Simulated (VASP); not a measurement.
Here is a VASP 6.6.1 calculation.

File INCAR:

```
SYSTEM = MgO
PREC = Accurate
ENCUT = 600
EDIFF = 1E-8
ISMEAR = 0
SIGMA = 0.01
LREAL = .FALSE.
LASPH = .TRUE.
NELM = 100
ALGO = Normal
ISIF = 3
LWAVE = .FALSE.
LCHARG = .TRUE.
GGA = PE
IBRION = 6
NFREE = 2
POTIM = 0.015
NSW = 1
```

File KPOINTS:

```
Automatic mesh
0
G
  11 11 11
  0 0 0
```

POSCAR

```
MgO
1.0
    0.0000000000      2.1268516004      2.1268516004
    2.1268516004      0.0000000000      2.1268516004
    2.1268516004      2.1268516004      0.0000000000
Mg O
1 1
Direct
    0.0000000000      0.0000000000      0.0000000000
    0.5000000000      0.5000000000      0.5000000000
```

Potentials or basis: VASP PAW PBE potentials, release 64 (Mg, O).

Run with:

```console
$ cat potpaw_PBE.64/Mg/POTCAR potpaw_PBE.64/O/POTCAR > POTCAR
$ mpirun -np 1 vasp_std > vasp.out
```

Question: Predict the elastic constants C11, C12, C44.

Answer: 267, 89, 142 GPa.

Question: What does it give for the Voigt bulk modulus?

Answer: 148 GPa.

On the elastic constants: the cell is under a tension of 0.96 GPa (a pressure of −0.96 GPa), the mean of the first three numbers on OUTCAR's first "in kB" line. VASP's IBRION = 6 tables leave the pressure out of the nine constants of the upper-left block (C11, C12, …, C33). This is a convention, and it matters only for a stressed cell: the moduli and the test of stability need the slopes of stress against strain, which include it. So 0.96 GPa was taken from those nine, and the others, such as C44, are unchanged. That makes C11 267 GPa in place of 268, and the Voigt bulk modulus 148 GPa in place of 149.

Question: Predict the highest phonon frequency at Γ, LO-TO splitting left out.

Answer: 368 cm⁻¹.

Phonon frequencies in cm⁻¹ (negative: imaginary):
```tsv
q point	frequencies
(0.000, 0.000, 0.000)	0 0 0 368 368 368
```

Time and hardware: the PBE elastic-constant run behind this (2 atoms in its input) took 7.2 min (wall time) on one MPI rank of Intel Xeon 8259CL. The host was shared, so the time is rough.
